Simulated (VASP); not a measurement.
Write the native input for VASP 6.6.1 that does the following.

```yaml
Task: relaxation of cell and atoms
Functional: PBE
Potentials_or_basis: VASP PAW PBE potentials, release 64 (Si, C)
Cutoff: 600 eV
k_mesh: 14 × 14 × 14
Occupations: gaussian, width 0.1 eV
Spin: no spin polarisation
Dipole_correction: no
Further_INCAR_settings: ALGO = Normal; EDIFF = 1e-07; IBRION = 2; EDIFFG = -0.01; NSW = 100; ISIF = 3
```

The structure of SiC3 lies in POSCAR:

```
SiC3
1.0
    3.2123187414      0.0000000000      0.0000000000
    0.0000000000      3.2123187414      0.0000000000
    0.0000000000      0.0000000000      3.2123187414
Si C
1 3
Direct
    0.5000000000      0.5000000000      0.5000000000
    0.0000000000      0.0000000000      0.5000000000
    0.5000000000      0.0000000000      0.0000000000
    0.0000000000      0.5000000000      0.0000000000
```

These files were run (other wordings do the same):

INCAR

```
PREC     = Accurate       # precision mode
ENCUT    = 600            # plane-wave cutoff, eV
EDIFF    = 1E-7           # SCF threshold, eV
ISMEAR   = 0              # smearing method
SIGMA    = 0.1            # smearing width, eV
LREAL    = False          # projectors in reciprocal space
LASPH    = True           # aspherical terms in the spheres
NELM     = 120            # most SCF steps
ALGO     = Normal         # electronic algorithm
ISIF     = 3              # what is computed and relaxed
LWAVE    = False          # write WAVECAR
LCHARG   = False          # write CHGCAR
GGA      = PE             # functional
IBRION   = 2              # ionic algorithm
NSW      = 100            # ionic steps
EDIFFG   = -0.01          # ionic threshold
GGA_COMPAT= False        
NELMIN   = 4
```

KPOINTS

```
Automatic mesh
0
Gamma
  14 14 14
```

Potentials or basis: VASP PAW PBE potentials, release 64 (Si, C).

The run is started by

```console
$ cat potpaw_PBE.64/Si/POTCAR potpaw_PBE.64/C/POTCAR > POTCAR
$ mpirun -np 1 vasp_std > vasp.out
```

Results of the run:

```
Relaxed volume                        : 8.21 Å³/atom
Relaxed cell                          : a = 3.202 Å, b = 3.202 Å, c = 3.202 Å, α = 90.00°, β = 90.00°, γ = 90.00°
Space group after relaxing (to 0.1 Å) : Pm-3m (No. 221)
Energy gained by relaxing             : 0.4 meV/atom
Ionic steps                           : 3
Pressure after relaxing               : 0.0 GPa
Band gap on the k mesh                : zero (bands 8 and 9 overlap by 3.41 eV)
```

Run time: 110 s on 1 thread of Intel(R) Xeon(R) Processor (Emerald Rapids) (shared host), peak memory 0.19 GiB.
